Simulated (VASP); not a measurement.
# TiSi2 (Cmc2_1) in VASP: single point with PBEsol

Aim: the single point of TiSi2 with PBEsol.

All numbers are computed with VASP 6.6.1; they aren't measurements. Logs are shortened: lines on timing, memory, paths and dates and some standing lists are left out, and cuts for length are marked.

### Step 1. The cell of the first run

The structure is orthorhombic, space group Cmc2_1 (No. 36). Conventional cell: a = 3.517 Å, b = 13.348 Å, c = 3.556 Å, α = 90.00°, β = 90.00°, γ = 90.00°. Ti (site symmetry m) has 10 Si at 2.32 to 2.91 Å within 3.1 Å. Within 3.2 Å of Si (site symmetry m) lie 6 Ti at 2.32 to 2.84 Å and 6 Si at 2.39 to 3.10 Å. Within 3.2 Å of Si (site symmetry m) lie 4 Ti at 2.41 to 2.91 Å and 8 Si at 2.50 to 3.10 Å.

### Step 2. Single point, PBEsol (all Ti atoms moved +0.375 Å, as atom 1 along Cartesian [0 0 1])

File INCAR:

```
SYSTEM = TiSi2
PREC = Accurate ; ENCUT = 520
EDIFF = 1E-6 ; ISMEAR = 0
SIGMA = 0.15 ; LREAL = .False.
LASPH = .True. ; NELM = 60
ALGO = Normal ; ISIF = 2
LWAVE = .False. ; LCHARG = .True.
GGA = PS ; LELF = .True.
LVHAR = .True. ; NBANDS = 29
```

File KPOINTS:

```
regular mesh
0
Gamma
  14 14 14
  0 0 0
```

File POSCAR:

```
TiSi2
1.0
    1.7585248000     -6.6741239435      0.0000000000
    1.7585248000      6.6741239435      0.0000000000
    0.0000000000      0.0000000000      3.5556151813
Ti Si
2 4
Direct
    0.8975172580      0.1024827420      0.8554669813
    0.1024827420      0.8975172580      0.3554669813
    0.5599863193      0.4400136807      0.7500000000
    0.4400136807      0.5599863193      0.2500000000
    0.2497198030      0.7502801970      0.7500000000
    0.7502801970      0.2497198030      0.2500000000
```

Potentials or basis: VASP PAW PBE potentials, release 64 (Ti_sv, Si).

Started as:

```console
$ cat potpaw_PBE.64/Ti_sv/POTCAR potpaw_PBE.64/Si/POTCAR > POTCAR
$ mpirun -np 1 vasp_std > vasp.out
```

OUTCAR:

```text
SYSTEM = TiSi2
   PREC = Accurate
   ENCUT = 520
   EDIFF = 1E-6
   ISMEAR = 0
   LREAL = .False.
   LASPH = .True.
   NELM = 60
   ISIF = 2
   GGA = PS

 ion  position               nearest neighbor table
   1  0.898  0.102  0.855-   4 2.32   4 2.32   6 2.41   5 2.67   5 2.67   3 2.82   3 2.82   4 2.84
                             4 2.84   6 2.91
   2  0.102  0.898  0.355-   3 2.32   3 2.32   5 2.41   6 2.67   6 2.67   4 2.82   4 2.82   3 2.84
                             3 2.84   5 2.91
   3  0.560  0.440  0.750-   2 2.32   2 2.32   4 2.39   4 2.39   1 2.82   1 2.82   2 2.84   2 2.84
                             5 3.08   5 3.08   6 3.10   6 3.10
   4  0.440  0.560  0.250-   1 2.32   1 2.32   3 2.39   3 2.39   2 2.82   2 2.82   1 2.84   1 2.84
                             6 3.08   6 3.08   5 3.10   5 3.10
   5  0.250  0.750  0.750-   2 2.41   6 2.50   6 2.50   6 2.50   6 2.50   1 2.67   1 2.67   2 2.91
                             3 3.08   3 3.08   4 3.10   4 3.10
   6  0.750  0.250  0.250-   1 2.41   5 2.50   5 2.50   5 2.50   5 2.50   2 2.67   2 2.67   1 2.91
                             4 3.08   4 3.08   3 3.10   3 3.10

  LATTYP: Found a base centered orthorhombic cell.
 ALAT       =     3.5170496000
 B/A-ratio  =     3.7952970260
 C/A-ratio  =     1.0109653220

  Lattice vectors:

 A1 = (   1.7585248000,  -6.6741239435,   0.0000000000)
 A2 = (   1.7585248000,   6.6741239435,   0.0000000000)
 A3 = (   0.0000000000,   0.0000000000,   3.5556151813)

Analysis of symmetry for initial positions (statically):
=====================================================================
 Subroutine PRICEL returns:
 Original cell was already a primitive cell.

 Routine SETGRP: Setting up the symmetry group for a
 base centered orthorhombic supercell.

 Subroutine GETGRP returns: Found  4 space group operations
 (whereof  2 operations were pure point group operations)
 out of a pool of  8 trial point group operations.

The static configuration has the point symmetry C_1h.
 The point group associated with its full space group is C_2v.

Analysis of symmetry for dynamics (positions and initial velocities):
=====================================================================
 Subroutine PRICEL returns:
 Original cell was already a primitive cell.

 Routine SETGRP: Setting up the symmetry group for a
 base centered orthorhombic supercell.

 Subroutine GETGRP returns: Found  4 space group operations
 (whereof  2 operations were pure point group operations)
 out of a pool of  8 trial point group operations.

The dynamic configuration has the point symmetry C_1h.
 The point group associated with its full space group is C_2v.

 Subroutine INISYM returns: Found  4 space group operations
 (whereof  2 operations are pure point group operations),
 and found     1 'primitive' translations

----------------------------------------------------------------------------------------

                                     Primitive cell

  volume of cell :      83.4618

  direct lattice vectors                    reciprocal lattice vectors
     1.758524800 -6.674123943  0.000000000     0.284329229 -0.074916199  0.000000000
     1.758524800  6.674123943  0.000000000     0.284329229  0.074916199  0.000000000
     0.000000000  0.000000000  3.555615181     0.000000000  0.000000000  0.281245284

  length of vectors
     6.901908423  6.901908423  3.555615181     0.294033242  0.294033242  0.281245284

  position of ions in fractional coordinates (direct lattice)
     0.897517258  0.102482742  0.855466981
     0.102482742  0.897517258  0.355466981
     0.559986319  0.440013681  0.750000000
     0.440013681  0.559986319  0.250000000
     0.249719803  0.750280197  0.750000000
     0.750280197  0.249719803  0.250000000

  ion indices of the primitive-cell ions
   primitive index   ion index
                 1           1
                 2           2
                 3           3
                 4           4
                 5           5
                 6           6

----------------------------------------------------------------------------------------

 KPOINTS: regular mesh

Automatic generation of k-mesh.
 Grid dimensions read from file:
 generate k-points for:   14   14   14

 Generating k-lattice:

  Cartesian coordinates                     Fractional coordinates (reciprocal lattice)
     0.020309231 -0.005351157  0.000000000     0.071428571  0.000000000  0.000000000
     0.020309231  0.005351157  0.000000000     0.000000000  0.071428571  0.000000000
     0.000000000  0.000000000  0.020088949     0.000000000  0.000000000  0.071428571

  Length of vectors
     0.021002374  0.021002374  0.020088949

  Shift w.r.t. Gamma in fractional coordinates (k-lattice)
     0.000000000  0.000000000  0.000000000

 Subroutine IBZKPT returns following result:
 ===========================================

 Found    456 irreducible k-points:

 Following reciprocal coordinates:
            Coordinates               Weight
  0.000000  0.000000  0.000000      1.000000
  0.071429  0.000000  0.000000      4.000000
  0.142857 -0.000000  0.000000      4.000000
  0.214286  0.000000  0.000000      4.000000
  0.285714  0.000000  0.000000      4.000000
  0.357143  0.000000  0.000000      4.000000
[... 16 lines left out ...]
  0.214286  0.142857  0.000000      4.000000
  0.285714  0.142857  0.000000      4.000000
 [... further k-points ...]
   k-points           NKPTS =    456   k-points in BZ     NKDIM =    456   number of bands    NBANDS=     29
   number of dos      NEDOS =    301   number of ions     NIONS =      6
   total plane-waves  NPLWV =  81648
   dimension x,y,z NGX =    54 NGY =   54 NGZ =   28
   dimension x,y,z NGXF=   108 NGYF=  108 NGZF=   56
   ions per type =               2   4
   NGX,Y,Z   is equivalent  to a cutoff of  13.01, 13.01, 13.09 a.u.
   NGXF,Y,Z  is equivalent  to a cutoff of  26.01, 26.01, 26.18 a.u.
 SYSTEM =  TiSi2
   PREC   = accura    normal or accurate (medium, high low for compatibility)
   ISTART =      0    job   : 0-new  1-cont  2-samecut
   ICHARG =      2    charge: 1-file 2-atom 10-const
   ISPIN  =      1    spin polarized calculation?
   LNONCOLLINEAR =      F non collinear calculations
   LSORBIT =      F    spin-orbit coupling
   LASPH  =      T    aspherical Exc in radial PAW
   ENCUT  =  520.0 eV  38.22 Ry    6.18 a.u.  12.83 12.83  6.61*2*pi/ulx,y,z
   NELM   =     60;   NELMIN=  2; NELMDL= -5     # of ELM steps
   EDIFF  = 0.1E-05   stopping-criterion for ELM
   LREAL  =      F    real-space projection
   EDIFFG = 0.1E-04   stopping-criterion for IOM
   NSW    =      0    number of steps for IOM
   IBRION =     -1    ionic relax: 0-MD 1-quasi-New 2-CG
   NFREE  =      0    steps in history (QN), initial steepest desc. (CG)
   ISIF   =      2    stress and relaxation
   ISYM   =      2    0-nonsym 1-usesym 2-fastsym
   POTIM  = 0.5000    time-step for ionic-motion
   TEBEG  =    0.0;   TEEND  =   0.0 temperature during run
   PSTRESS=    0.0 pullay stress
   NELECT =      40.0000    total number of electrons
   NUPDOWN=      -1.0000    fix difference up-down
   EMIN   =  10.00;   EMAX   =-10.00  energy-range for DOS
   EFERMI =   0.00;   METHOD = LEGACY
   ISMEAR =     0;   SIGMA  =   0.15  broadening in eV -4-tet -1-fermi 0-gaus
   EFERMI_NEDOS =   21; number of points for ismear=-14 and -15
   IALGO  =     38    algorithm
   IMIX   =      4    mixing-type and parameters
     AMIX     =   0.40;   BMIX     =  1.00
     AMIX_MAG =   1.60;   BMIX_MAG =  1.00
  volume/ion in A,a.u.               =      13.91        93.87
  Fermi-wavevector in a.u.,A,eV,Ry     =   1.281147  2.421017 22.331757  1.641338
  Thomas-Fermi vector in A             =   2.413534
   LORBIT       =      0    0 simple, 1 ext, 2 COOP (PROOUT), +10 PAW based schemes
   GGA     = PS    functional components
   LHFCALC =     F    Hartree Fock is set to
   AEXX    =    0.0000 exact exchange contribution
   IVDW    =     0    specifies the selected vdW correction
   LEPSILON=     F    determine dielectric tensor
   LRPA    =     F    only Hartree local field effects (RPA)
 non-spin polarized calculation
 Gauss-broadening in eV      SIGMA  =   0.15
  energy-cutoff  :      520.00
  volume of cell :       83.46
 maximum number of plane-waves:      2283
 NGX is ok and might be reduce to    54

 number of electron      40.0000000 magnetization

 Free energy of the ion-electron system (eV)
  ---------------------------------------------------
  ext. energy  EPLUGINS =         0.00000000
  ---------------------------------------------------
  free energy    TOTEN  =       -42.04218965 eV

  energy without entropy =      -42.02192331  energy(sigma->0) =      -42.03205648

 E-fermi :  10.6159     XC(G=0): -11.7907

 val. band max:       10.6155684887   @ k =  -0.2143   0.1429   0.3571
 cond. band min:      10.6166037295   @ k =   0.3571   0.1429   0.0000
 fundamental gap:      0.0010352408
 Fermi energy:        10.6158709892

 k-point     1 :       0.0000    0.0000    0.0000
  band No.  band energies     occupation
      1     -45.7509      2.00000
      2     -45.7392      2.00000
      3     -22.2533      2.00000
      4     -22.2078      2.00000
      5     -22.1921      2.00000
      6     -22.1829      2.00000
[... 21 lines left out ...]
     28      14.0420      0.00000
     29      14.2800      0.00000

 k-point     2 :       0.0714    0.0000    0.0000
  band No.  band energies     occupation
      1     -45.7506      2.00000
      2     -45.7390      2.00000
      3     -22.2525      2.00000
      4     -22.2122      2.00000
      5     -22.1961      2.00000
      6     -22.1824      2.00000
[... 21 lines left out ...]
     28      13.9277      0.00000
     29      14.1937      0.00000

 k-point     3 :       0.1429   -0.0000    0.0000
  band No.  band energies     occupation
      1     -45.7499      2.00000
      2     -45.7383      2.00000
      3     -22.2504      2.00000
      4     -22.2246      2.00000
      5     -22.2073      2.00000
      6     -22.1812      2.00000
[... 21 lines left out ...]
     28      13.8726      0.00000
     29      14.6073      0.00000

 k-point     4 :       0.2143    0.0000    0.0000
  band No.  band energies     occupation
      1     -45.7488      2.00000
      2     -45.7374      2.00000
      3     -22.2480      2.00000
      4     -22.2417      2.00000
      5     -22.2234      2.00000
      6     -22.1795      2.00000
[... 21 lines left out ...]
     28      14.3907      0.00000
     29      14.8442      0.00000

 k-point     5 :       0.2857    0.0000    0.0000
  band No.  band energies     occupation
      1     -45.7477      2.00000
      2     -45.7363      2.00000
      3     -22.2627      2.00000
      4     -22.2437      2.00000
      5     -22.2408      2.00000
      6     -22.1777      2.00000
[... 21 lines left out ...]
     28      14.5796      0.00000
     29      14.7965      0.00000
[... 510 lines left out ...]
     28      13.9833      0.00000
     29      14.4005      0.00000

 k-point    22 :       0.1429    0.1429    0.0000
  band No.  band energies     occupation
      1     -45.7477      2.00000
      2     -45.7363      2.00000
      3     -22.2625      2.00000
      4     -22.2442      2.00000
      5     -22.2413      2.00000
      6     -22.1777      2.00000
[... 21 lines left out ...]
     28      14.6660      0.00000
     29      15.1692      0.00000

 k-point    23 :       0.2143    0.1429    0.0000
  band No.  band energies     occupation
      1     -45.7466      2.00000
      2     -45.7353      2.00000
      3     -22.2802      2.00000
      4     -22.2573      2.00000
      5     -22.2411      2.00000
      6     -22.1760      2.00000
[... 21 lines left out ...]
     28      14.6131      0.00000
     29      14.7550      0.00000

 k-point    24 :       0.2857    0.1429    0.0000
  band No.  band energies     occupation
      1     -45.7459      2.00000
      2     -45.7347      2.00000
      3     -22.2924      2.00000
      4     -22.2684      2.00000
      5     -22.2386      2.00000
      6     -22.1749      2.00000
[... 21 lines left out ...]
     28      14.1753      0.00000
     29      14.6576      0.00000

 [... further k-points ...]
[... 5 lines left out ...]
  --------------------------------------------------------------------------------------
  -------------------------------------------------------------------------------------
  Total        6.2639780      1.7695249      5.1221307      0.0000000      0.0000000      0.0000000
  in kB      120.2467351     33.9687652     98.3272116      0.0000000      0.0000000      0.0000000
  external PRESSURE =      84.1809040 kB  Pullay stress =       0.0000000 kB

 VOLUME and BASIS-vectors are now :
 -----------------------------------------------------------------------------
  energy-cutoff  :      520.00
  volume of cell :       83.46
      direct lattice vectors                 reciprocal lattice vectors
     1.758524800 -6.674123943  0.000000000     0.284329229 -0.074916199  0.000000000
     1.758524800  6.674123943  0.000000000     0.284329229  0.074916199  0.000000000
     0.000000000  0.000000000  3.555615181     0.000000000  0.000000000  0.281245284

 POSITION                                       TOTAL-FORCE (eV/Angst)
 -----------------------------------------------------------------------------------
      1.75852     -5.30616      3.04171         0.000000     -0.213951     -4.380062
      1.75852      5.30616      1.26390         0.000000      0.213951     -4.380062
      1.75852     -0.80071      2.66671         0.000000      0.516889      3.215835
      1.75852      0.80071      0.88890         0.000000     -0.516889      3.215835
      1.75852      3.34080      2.66671         0.000000     -0.606741      1.164227
      1.75852     -3.34080      0.88890         0.000000      0.606741      1.164227
 -----------------------------------------------------------------------------------
    total drift:                               -0.000000     -0.000000      0.000892

  FREE ENERGIE OF THE ION-ELECTRON SYSTEM (eV)
  ---------------------------------------------------
  free  energy   TOTEN  =       -42.0421896502 eV

  energy  without entropy=      -42.0219233135  energy(sigma->0) =      -42.03205648
```

It took 14 min on 1 thread of Intel Xeon 6975P-C (Granite Rapids), shared host; peak memory 0.95 GiB.

What came out:

* Free energy: -42.0422 eV
* Pressure: 8.4 GPa
* Largest force: 4.385 eV/Å
* Band gap on the k mesh: zero (bands 20 and 21 overlap by 0.60 eV)

Forces on the atoms (eV/Å):
```
Ti   0.000 -0.214 -4.380
Ti   0.000  0.214 -4.380
Si   0.000  0.517  3.216
Si   0.000 -0.517  3.216
Si   0.000 -0.607  1.164
Si   0.000  0.607  1.164
```

Levels at points of the mesh, in eV from the Fermi level:
| k point | band 18 | band 19 | band 20 | band 21 | band 22 | band 23 |
| --- | --- | --- | --- | --- | --- | --- |
| (0.00, 0.00, 0.00) | -1.98 | -1.70 | 0.02 | 0.04 | 0.62 | 0.79 |
| (0.50, 0.00, 0.00) | -1.30 | -0.92 | -0.58 | 0.09 | 0.41 | 0.77 |
| (0.50, 0.50, 0.00) | -1.61 | -1.15 | -0.03 | 0.52 | 0.68 | 1.02 |
| (0.00, 0.00, 0.50) | -1.82 | -0.08 | -0.08 | 1.17 | 1.17 | 1.62 |
| (0.50, 0.00, 0.50) | -3.07 | -2.41 | -2.41 | 1.61 | 1.61 | 1.97 |
| (0.50, 0.50, 0.50) | -2.10 | -0.88 | -0.88 | 0.64 | 0.64 | 1.84 |

Caveat: the cell differs from its parent crystal (all Ti atoms moved +0.375 Å, as atom 1 along Cartesian [0 0 1]); the stress differs along the axes, from 3 to 12 GPa; the PAW data sets were made with another functional, which shifts forces and pressure a little.
